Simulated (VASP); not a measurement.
# TiC in VASP: single point with PBE

Aim: the single point of TiC with PBE.

Program: VASP 6.6.1. These are calculated values, not measurements. Logs are shortened: lines on timing, memory, paths and dates and some standing lists are left out, and cuts for length are marked.

**1. The cell of the first run**

The cell holds a slab with vacuum, 4 atoms: a = 3.064 Å, b = 3.064 Å, c = 18.166 Å, α = 90.00°, β = 90.00°, γ = 90.00°.

**2. Single point, PBE**

Input file INCAR:

```
SYSTEM = TiC
PREC = Accurate
ENCUT = 520
EDIFF = 1E-6
ISMEAR = -1
SIGMA = 0.05
LREAL = .FALSE.
LASPH = .TRUE.
NELM = 60
ALGO = Normal
ISIF = 2
LWAVE = .FALSE.
LCHARG = .FALSE.
LDIPOL = .TRUE.
IDIPOL = 3
DIPOL = 0.5 0.5 0.500
GGA = PE
NBANDS = 24
```

Input file KPOINTS:

```
regular mesh
0
G
  13 13 1
  0 0 0
```

Input file POSCAR:

```
TiC
1.0
    3.0637012665      0.0000000000      0.0000000000
    0.0000000000      3.0637012665      0.0000000000
    0.0000000000      0.0000000000     18.1664000000
Ti C
2 2
Direct
    0.0000000000      0.0000000000      0.4441097570
    0.5000000000      0.5000000000      0.5558902573
    0.5000000000      0.5000000000      0.4403882599
    0.0000000000      0.0000000000      0.5596117259
```

Potentials or basis: VASP PAW PBE potentials, release 64 (Ti_sv, C).

Launch:

```bash
$ cat potpaw_PBE.64/Ti_sv/POTCAR potpaw_PBE.64/C/POTCAR > POTCAR
$ mpirun -np 1 vasp_std > vasp.out
```

OUTCAR:

```text
SYSTEM = TiC
   PREC = Accurate
   ENCUT = 520
   EDIFF = 1E-6
   ISMEAR = -1
   LREAL = .FALSE.
   LASPH = .TRUE.
   NELM = 60
   ISIF = 2
   GGA = PE

 ion  position               nearest neighbor table
   1  0.000  0.000  0.444-   4 2.10   3 2.17   3 2.17   3 2.17   3 2.17
   2  0.500  0.500  0.556-   3 2.10   4 2.17   4 2.17   4 2.17   4 2.17
   3  0.500  0.500  0.440-   2 2.10   1 2.17   1 2.17   1 2.17   1 2.17
   4  0.000  0.000  0.560-   1 2.10   2 2.17   2 2.17   2 2.17   2 2.17

  LATTYP: Found a simple tetragonal cell.
 ALAT       =     3.0637012665
 C/A-ratio  =     5.9295598427

  Lattice vectors:

 A1 = (   3.0637012665,   0.0000000000,   0.0000000000)
 A2 = (   0.0000000000,   3.0637012665,   0.0000000000)
 A3 = (   0.0000000000,   0.0000000000,  18.1664000000)

Analysis of symmetry for initial positions (statically):
=====================================================================
 Subroutine PRICEL returns:
 Original cell was already a primitive cell.

 Routine SETGRP: Setting up the symmetry group for a
 simple tetragonal supercell.

 Subroutine GETGRP returns: Found 16 space group operations
 (whereof  8 operations were pure point group operations)
 out of a pool of 16 trial point group operations.

The static configuration has the point symmetry C_4v.
 The point group associated with its full space group is D_4h.

Analysis of symmetry for dynamics (positions and initial velocities):
=====================================================================
 Subroutine PRICEL returns:
 Original cell was already a primitive cell.

 Routine SETGRP: Setting up the symmetry group for a
 simple tetragonal supercell.

 Subroutine GETGRP returns: Found 16 space group operations
 (whereof  8 operations were pure point group operations)
 out of a pool of 16 trial point group operations.

The dynamic configuration has the point symmetry C_4v.
 The point group associated with its full space group is D_4h.

 Subroutine INISYM returns: Found 16 space group operations
 (whereof  8 operations are pure point group operations),
 and found     1 'primitive' translations

----------------------------------------------------------------------------------------

                                     Primitive cell

  volume of cell :     170.5147

  direct lattice vectors                    reciprocal lattice vectors
     3.063701266  0.000000000  0.000000000     0.326402581  0.000000000  0.000000000
     0.000000000  3.063701266  0.000000000     0.000000000  0.326402581  0.000000000
     0.000000000  0.000000000 18.166400000     0.000000000  0.000000000  0.055046680

  length of vectors
     3.063701266  3.063701266 18.166400000     0.326402581  0.326402581  0.055046680

  position of ions in fractional coordinates (direct lattice)
     0.000000000  0.000000000  0.444109757
     0.500000000  0.500000000  0.555890257
     0.500000000  0.500000000  0.440388260
     0.000000000  0.000000000  0.559611726

  ion indices of the primitive-cell ions
   primitive index   ion index
                 1           1
                 2           2
                 3           3
                 4           4

----------------------------------------------------------------------------------------

 KPOINTS: regular mesh

Automatic generation of k-mesh.
 Grid dimensions read from file:
 generate k-points for:   13   13    1

 Generating k-lattice:

  Cartesian coordinates                     Fractional coordinates (reciprocal lattice)
     0.025107891  0.000000000  0.000000000     0.076923077  0.000000000  0.000000000
     0.000000000  0.025107891  0.000000000     0.000000000  0.076923077  0.000000000
     0.000000000  0.000000000  0.055046680     0.000000000  0.000000000  1.000000000

  Length of vectors
     0.025107891  0.025107891  0.055046680

  Shift w.r.t. Gamma in fractional coordinates (k-lattice)
     0.000000000  0.000000000  0.000000000

 Subroutine IBZKPT returns following result:
 ===========================================

 Found     28 irreducible k-points:

 Following reciprocal coordinates:
            Coordinates               Weight
  0.000000  0.000000  0.000000      1.000000
  0.076923  0.000000  0.000000      4.000000
  0.153846  0.000000  0.000000      4.000000
  0.230769  0.000000  0.000000      4.000000
  0.307692  0.000000  0.000000      4.000000
  0.384615  0.000000  0.000000      4.000000
[... 16 lines left out ...]
  0.307692  0.307692  0.000000      4.000000
  0.384615  0.307692  0.000000      8.000000
 [... further k-points ...]
   k-points           NKPTS =     28   k-points in BZ     NKDIM =     28   number of bands    NBANDS=     24
   number of dos      NEDOS =    301   number of ions     NIONS =      4
   total plane-waves  NPLWV =  80640
   dimension x,y,z NGX =    24 NGY =   24 NGZ =  140
   dimension x,y,z NGXF=    48 NGYF=   48 NGZF=  280
   ions per type =               2   2
   NGX,Y,Z   is equivalent  to a cutoff of  13.02, 13.02, 12.81 a.u.
   NGXF,Y,Z  is equivalent  to a cutoff of  26.05, 26.05, 25.62 a.u.
 SYSTEM =  TiC
   PREC   = accura    normal or accurate (medium, high low for compatibility)
   ISTART =      0    job   : 0-new  1-cont  2-samecut
   ICHARG =      2    charge: 1-file 2-atom 10-const
   ISPIN  =      1    spin polarized calculation?
   LNONCOLLINEAR =      F non collinear calculations
   LSORBIT =      F    spin-orbit coupling
   LASPH  =      T    aspherical Exc in radial PAW
   ENCUT  =  520.0 eV  38.22 Ry    6.18 a.u.   5.70  5.70 33.78*2*pi/ulx,y,z
   NELM   =     60;   NELMIN=  2; NELMDL= -5     # of ELM steps
   EDIFF  = 0.1E-05   stopping-criterion for ELM
   LREAL  =      F    real-space projection
   EDIFFG = 0.1E-04   stopping-criterion for IOM
   NSW    =      0    number of steps for IOM
   IBRION =     -1    ionic relax: 0-MD 1-quasi-New 2-CG
   NFREE  =      0    steps in history (QN), initial steepest desc. (CG)
   ISIF   =      2    stress and relaxation
   ISYM   =      2    0-nonsym 1-usesym 2-fastsym
   POTIM  = 0.5000    time-step for ionic-motion
   TEBEG  =    0.0;   TEEND  =   0.0 temperature during run
   PSTRESS=    0.0 pullay stress
   NELECT =      32.0000    total number of electrons
   NUPDOWN=      -1.0000    fix difference up-down
   EMIN   =  10.00;   EMAX   =-10.00  energy-range for DOS
   EFERMI =   0.00;   METHOD = LEGACY
   ISMEAR =    -1;   SIGMA  =   0.05  broadening in eV -4-tet -1-fermi 0-gaus
   EFERMI_NEDOS =   21; number of points for ismear=-14 and -15
   IALGO  =     38    algorithm
   IMIX   =      4    mixing-type and parameters
     AMIX     =   0.40;   BMIX     =  1.00
     AMIX_MAG =   1.60;   BMIX_MAG =  1.00
  volume/ion in A,a.u.               =      42.63       287.67
  Fermi-wavevector in a.u.,A,eV,Ry     =   0.937283  1.771209 11.952720  0.878500
  Thomas-Fermi vector in A             =   2.064379
   LORBIT       =      0    0 simple, 1 ext, 2 COOP (PROOUT), +10 PAW based schemes
   GGA     = PE    functional components
   LHFCALC =     F    Hartree Fock is set to
   AEXX    =    0.0000 exact exchange contribution
   IVDW    =     0    specifies the selected vdW correction
   LEPSILON=     F    determine dielectric tensor
   LRPA    =     F    only Hartree local field effects (RPA)
 non-spin polarized calculation
  energy-cutoff  :      520.00
  volume of cell :      170.51
 maximum number of plane-waves:      4631
 NGX is ok and might be reduce to    24

 dipolmoment           0.000000      0.000000     -0.000000 electrons x Angstroem

 number of electron      32.0000011 magnetization

 dipolmoment           0.000000      0.000000      0.000002 electrons x Angstroem

 Free energy of the ion-electron system (eV)
  ---------------------------------------------------
  ext. energy  EPLUGINS =         0.00000000
  ---------------------------------------------------
  free energy    TOTEN  =       -35.36018626 eV

  energy without entropy =      -35.35410087  energy(sigma->0) =      -35.35714356

 E-fermi :  -0.6200     XC(G=0):  -3.9665

 val. band max:       -0.6390754091   @ k =   0.0000   0.0000   0.0000
 cond. band min:      -0.5844649807   @ k =   0.3846   0.3846   0.0000
 fundamental gap:      0.0546104284
 Fermi energy:        -0.6200030231

 k-point     1 :       0.0000    0.0000    0.0000
  band No.  band energies     occupation
      1     -57.4056      2.00000
      2     -57.3364      2.00000
      3     -33.9488      2.00000
      4     -33.6922      2.00000
      5     -33.4909      2.00000
      6     -33.4909      2.00000
[... 16 lines left out ...]
     23       1.8919      0.00000
     24       2.8796      0.00000

 k-point     2 :       0.0769    0.0000    0.0000
  band No.  band energies     occupation
      1     -57.4033      2.00000
      2     -57.3361      2.00000
      3     -33.9457      2.00000
      4     -33.7001      2.00000
      5     -33.4985      2.00000
      6     -33.4872      2.00000
[... 16 lines left out ...]
     23       2.5283      0.00000
     24       2.9350      0.00000

 k-point     3 :       0.1538    0.0000    0.0000
  band No.  band energies     occupation
      1     -57.3966      2.00000
      2     -57.3353      2.00000
      3     -33.9372      2.00000
      4     -33.7238      2.00000
      5     -33.5176      2.00000
      6     -33.4767      2.00000
[... 16 lines left out ...]
     23       3.0834      0.00000
     24       3.1671      0.00000
[... 514 lines left out ...]
 k-point    23 :       0.3077    0.3077    0.0000
  band No.  band energies     occupation
      1     -57.3504      2.00000
      2     -57.3279      2.00000
      3     -33.8649      2.00000
      4     -33.7804      2.00000
      5     -33.6577      2.00000
      6     -33.5905      2.00000
[... 16 lines left out ...]
     23       3.5102      0.00000
     24       4.0255      0.00000

 k-point    24 :       0.3846    0.3077    0.0000
  band No.  band energies     occupation
      1     -57.3415      2.00000
      2     -57.3275      2.00000
      3     -33.8481      2.00000
      4     -33.7925      2.00000
      5     -33.6739      2.00000
      6     -33.6277      2.00000
[... 16 lines left out ...]
     23       3.3770      0.00000
     24       3.7024      0.00000

 [... further k-points ...]

------------------------ aborting loop because EDIFF is reached ----------------------------------------

 vacuum level on the upper side and lower side of the slab       (xc-potential included)        -0.127        -0.127

  FORCE on cell =-STRESS in cart. coord.  units (eV):
  Direction    XX          YY          ZZ          XY          YZ          ZX
  --------------------------------------------------------------------------------------
  -------------------------------------------------------------------------------------
  Total       -3.5624427     -3.5624427     -0.0259290      0.0000000      0.0000000      0.0000000
  in kB      -33.4731636    -33.4731636     -0.2436318      0.0000000      0.0000000      0.0000000
  external PRESSURE =     -22.3966530 kB  Pullay stress =       0.0000000 kB

 VOLUME and BASIS-vectors are now :
 -----------------------------------------------------------------------------
  energy-cutoff  :      520.00
  volume of cell :      170.51
      direct lattice vectors                 reciprocal lattice vectors
     3.063701266  0.000000000  0.000000000     0.326402581  0.000000000  0.000000000
     0.000000000  3.063701266  0.000000000     0.000000000  0.326402581  0.000000000
     0.000000000  0.000000000 18.166400000     0.000000000  0.000000000  0.055046680

 POSITION                                       TOTAL-FORCE (eV/Angst)
 -----------------------------------------------------------------------------------
      0.00000      0.00000      8.06788         0.000000      0.000000      0.004869
      1.53185      1.53185     10.09852         0.000000     -0.000000     -0.004869
      1.53185      1.53185      8.00027        -0.000000     -0.000000     -0.000582
      0.00000      0.00000     10.16613         0.000000      0.000000      0.000582
 -----------------------------------------------------------------------------------
    total drift:                                0.000000      0.000000      0.000413

  FREE ENERGIE OF THE ION-ELECTRON SYSTEM (eV)
  ---------------------------------------------------
  free  energy   TOTEN  =       -35.3601862560 eV

  energy  without entropy=      -35.3541008722  energy(sigma->0) =      -35.35714356

 vacuum level on the upper side and lower side of the slab         3.127         3.127
```

Wall time 2.5 min (1 thread of Intel Xeon 8481C, shared host); peak memory 0.32 GiB.

Results:

```
Free energy            : -35.3602 eV
Largest force          : 0.005 eV/Å
Band gap on the k mesh : zero (bands 16 and 17 overlap by 0.32 eV)
```

Forces in eV/Å, atoms in the order of the input:
```
Ti   0.000  0.000  0.005
Ti   0.000  0.000 -0.005
C    0.000  0.000 -0.001
C    0.000  0.000  0.001
```

Levels at points of the mesh, in eV from the Fermi level:
| k point | band 14 | band 15 | band 16 | band 17 | band 18 | band 19 |
| --- | --- | --- | --- | --- | --- | --- |
| (0.00, 0.00, 0.00) | -0.02 | -0.02 | 0.23 | 0.80 | 0.80 | 0.84 |

The gap in the log of VASP goes by the Fermi energy; the results here count the filled bands.